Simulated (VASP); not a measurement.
# MgSe in VASP: a series of runs, part 2 of 2

VASP 6.6.1. Earlier steps stand in the parts before.

## (3) Single point, PBE+D3(BJ)

INCAR

```
PREC = Accurate
ENCUT = 520
EDIFF = 1E-6
ISMEAR = -1
SIGMA = 0.05
LREAL = F
LASPH = T
NELM = 120
ALGO = Normal
ISIF = 2
LWAVE = F
LCHARG = F
LDIPOL = T
IDIPOL = 3
DIPOL = 0.5 0.5 0.500
GGA = PE
IVDW = 12
NBANDS = 16
EFIELD = 0.05
GGA_COMPAT = F
NELMDL = -8
```

KPOINTS

```
regular mesh
0
Gamma
  6 6 1
```

POSCAR

```
MgSe
1.0
    3.8544390642      0.0000000000      0.0000000000
    1.9272195321      3.3380421470      0.0000000000
    0.0000000000      0.0000000000     20.7207044760
Mg Se
2 2
Direct
    0.0000000000      0.0000000000      0.3860872592
    0.6666666667      0.6666666667      0.5379709136
    0.3333333333      0.3333333333      0.4620290864
    0.0000000000      0.0000000000      0.6139127408
```

Potentials or basis: VASP PAW PBE potentials, release 64 (Mg, Se).

Run with:

```sh
$ cat potpaw_PBE.64/Mg/POTCAR potpaw_PBE.64/Se/POTCAR > POTCAR
$ mpirun -np 1 vasp_std > vasp.out
```

Run time: 1.9 min. Hardware: 1 thread of Intel Xeon 8481C, shared host; peak memory 0.38 GiB.

The run converged. Its results:

- Free energy: -13.0333 eV
- Largest force: 1.285 eV/Å
- Band gap on the k mesh: zero (bands 8 and 9 overlap by 0.49 eV)
- Dispersion energy per atom: -0.242 eV

Forces in eV/Å, atoms in the order of the input:
```
Mg   0.000  0.000  0.677
Mg   0.000  0.000  1.254
Se   0.000  0.000 -1.285
Se   0.000  0.000 -0.646
```

Levels at points of the mesh, in eV from the Fermi level:
| k point | band 4 | band 5 | band 6 | band 7 | band 8 | band 9 | band 10 | band 11 | band 12 | band 13 |
| --- | --- | --- | --- | --- | --- | --- | --- | --- | --- | --- |
| (0.00, 0.00, 0.00) | -2.04 | -1.62 | -1.62 | -0.32 | 0.53 | 0.53 | 2.43 | 3.54 | 4.71 | 5.27 |
| (0.50, 0.00, 0.00) | -3.87 | -2.57 | -2.48 | -0.97 | -0.23 | 0.45 | 1.69 | 2.79 | 4.36 | 5.57 |

## (4) Single point, PBE+D3(BJ)

INCAR

```
SYSTEM = MgSe
PREC = Accurate ; ENCUT = 520
EDIFF = 1E-6 ; ISMEAR = -1
SIGMA = 0.05 ; LREAL = .FALSE.
LASPH = .TRUE. ; NELM = 120
ALGO = Normal ; ISIF = 2
LWAVE = .FALSE. ; LCHARG = .FALSE.
LDIPOL = .TRUE. ; IDIPOL = 3
DIPOL = 0.5 0.5 0.500 ; GGA = PE
IVDW = 12 ; NBANDS = 16
GGA_COMPAT = .FALSE. ; NELMDL = -8
```

KPOINTS

```
Automatic mesh
0
G
  6 6 1
  0 0 0
```

POSCAR is that of step 3.

Run with:

```sh
$ cat potpaw_PBE.64/Mg/POTCAR potpaw_PBE.64/Se/POTCAR > POTCAR
$ mpirun -np 1 vasp_std > vasp.out
```

Run time: 55 s. Hardware: 1 thread of Intel Xeon 8481C, shared host; peak memory 0.38 GiB.

Results (log left out):

| Quantity | Value |
| --- | --- |
| Free energy | -13.0228 eV |
| Largest force | 1.284 eV/Å |
| Band gap on the k mesh | zero (bands 8 and 9 overlap by 0.50 eV) |
| Dispersion energy per atom | -0.242 eV |

Forces on the atoms (eV/Å):
```
Mg   0.000  0.000  0.677
Mg   0.000  0.000  1.248
Se   0.000  0.000 -1.284
Se   0.000  0.000 -0.641
```

Levels at points of the mesh, in eV from the Fermi level:
| k point | band 6 | band 7 | band 8 | band 9 | band 10 | band 11 |
| --- | --- | --- | --- | --- | --- | --- |
| (0.00, 0.00, 0.00) | -1.61 | -0.32 | 0.53 | 0.53 | 2.42 | 3.46 |
| (0.50, 0.00, 0.00) | -2.48 | -0.96 | -0.23 | 0.45 | 1.69 | 2.79 |

## (5) Single point, PBE+D3(BJ)

INCAR

```
ALGO = Normal ; DIPOL = 0.5 0.5 0.500
EDIFF = 1E-6 ; EFIELD = -0.1
ENCUT = 520 ; GGA = PE
GGA_COMPAT = F ; IDIPOL = 3
ISIF = 2 ; ISMEAR = -1
IVDW = 12 ; LASPH = T
LCHARG = F ; LDIPOL = T
LREAL = F ; LWAVE = F
NBANDS = 16 ; NELM = 120
NELMDL = -8 ; PREC = Accurate
SIGMA = 0.05
```

KPOINTS

```
k-points
0
Gamma
  6 6 1
```

POSCAR is that of step 4.

Potentials or basis: VASP PAW PBE potentials, release 64 (Mg, Se).

Run with:

```sh
$ cat potpaw_PBE.64/Mg/POTCAR potpaw_PBE.64/Se/POTCAR > POTCAR
$ mpirun -np 1 vasp_std > vasp.out
```

OUTCAR:

```text
EDIFF = 1E-6
   ENCUT = 520
   GGA = PE
   ISIF = 2
   ISMEAR = -1
   IVDW = 12
   LASPH = T
   LREAL = F
   NELM = 120
   NELMDL = -8
   PREC = Accurate
 IVDW          = 12

 ion  position               nearest neighbor table
   1  0.000  0.000  0.386-   3 2.73   3 2.73   3 2.73
   2  0.667  0.667  0.538-   3 2.73   4 2.73   3 2.73   4 2.73   4 2.73   3 2.73
   3  0.333  0.333  0.462-   2 2.73   1 2.73   2 2.73   1 2.73   1 2.73   2 2.73
   4  0.000  0.000  0.614-   2 2.73   2 2.73   2 2.73

  LATTYP: Found a hexagonal cell.
 ALAT       =     3.8544390643
 C/A-ratio  =     5.3758028420

  Lattice vectors:

 A1 = (  -1.9272195321,  -3.3380421470,   0.0000000000)
 A2 = (   3.8544390642,   0.0000000000,   0.0000000000)
 A3 = (   0.0000000000,   0.0000000000,  20.7207044760)

Analysis of symmetry for initial positions (statically):
=====================================================================
 Subroutine PRICEL returns:
 Original cell was already a primitive cell.

 Routine SETGRP: Setting up the symmetry group for a
 hexagonal supercell.

[... 162 lines left out ...]
 k-point     1 :       0.0000    0.0000    0.0000
  band No.  band energies     occupation
      1     -16.1195      2.00000
      2     -14.0329      2.00000
      3      -7.4091      2.00000
      4      -4.3753      2.00000
      5      -3.9507      2.00000
      6      -3.9507      2.00000
[... 110 lines left out ...]
      3      -7.0575      2.00000
      4      -7.0213      2.00000
      5      -5.8850      2.00000
      6      -4.5598      2.00000
[... 8 lines left out ...]
     15       4.3488      0.00000
     16       4.6610      0.00000

------------------------ aborting loop because EDIFF is reached ----------------------------------------

 vacuum level on the upper side and lower side of the slab       (xc-potential included)         1.965        -1.977

 Edisp (eV)   -0.96876

 E8    (eV) :    -0.4347

  FORCE on cell =-STRESS in cart. coord.  units (eV):
  Direction    XX          YY          ZZ          XY          YZ          ZX
  --------------------------------------------------------------------------------------
  -------------------------------------------------------------------------------------
  Total      -2.02068    -2.02068    -1.09056     0.00000     0.00000     0.00000
  in kB     -12.14370   -12.14370    -6.55392     0.00000     0.00000     0.00000
  external pressure =      -10.28 kB  Pullay stress =        0.00 kB

 VOLUME and BASIS-vectors are now :
 -----------------------------------------------------------------------------
  energy-cutoff  :      520.00
  volume of cell :      266.60
      direct lattice vectors                 reciprocal lattice vectors
     3.854439064  0.000000000  0.000000000     0.259441123 -0.149788402  0.000000000
     1.927219532  3.338042147  0.000000000     0.000000000  0.299576805  0.000000000
     0.000000000  0.000000000 20.720704476     0.000000000  0.000000000  0.048260907

 POSITION                                       TOTAL-FORCE (eV/Angst)
 -----------------------------------------------------------------------------------
      0.00000      0.00000      8.00000        -0.000000     -0.000000      0.675901
      3.85444      2.22536     11.14714        -0.000000     -0.000000      1.238282
      1.92722      1.11268      9.57357         0.000000      0.000000     -1.282354
      0.00000      0.00000     12.72070        -0.000000      0.000000     -0.631829
 -----------------------------------------------------------------------------------
    total drift:                                0.000000      0.000000      0.000349

  FREE ENERGIE OF THE ION-ELECTRON SYSTEM (eV)
  ---------------------------------------------------
  free  energy   TOTEN  =       -13.0058790863 eV

  energy  without entropy=      -12.9749276198  energy(sigma->0) =      -12.99040335

 vacuum level on the upper side and lower side of the slab         4.878         0.885
```

Wall time 74 s (1 thread of AMD EPYC (Zen 3), shared host); peak memory 0.35 GiB.

What came out:

```yaml
Free_energy: -13.0059 eV
Largest_force: 1.282 eV/Å
Band_gap_on_the_k_mesh: zero (bands 8 and 9 overlap by 0.50 eV)
Dispersion_energy_per_atom: -0.242 eV
```

Forces on the atoms (eV/Å):
```
Mg   0.000  0.000  0.676
Mg   0.000  0.000  1.238
Se   0.000  0.000 -1.282
Se   0.000  0.000 -0.632
```

## (6) Summary

```tsv
electric field (eV/Å)	gap on the mesh (eV)	largest force (eV/Å)
0.1 eV/Å	none	1.29
0.05 eV/Å	none	1.28
-	none	1.28
-0.1 eV/Å	none	1.28
```

Alike in all rows: task single point; level PBE+D3(BJ); potentials or basis VASP PAW PBE potentials, release 64 (Mg, Se); no spin polarisation; cell as given; k mesh 6 × 6 × 1; cutoff (eV) 520; smearing fermi-dirac 0.05 eV.

Total energies depend on the potentials used, so only differences within one code and one set of settings carry meaning.
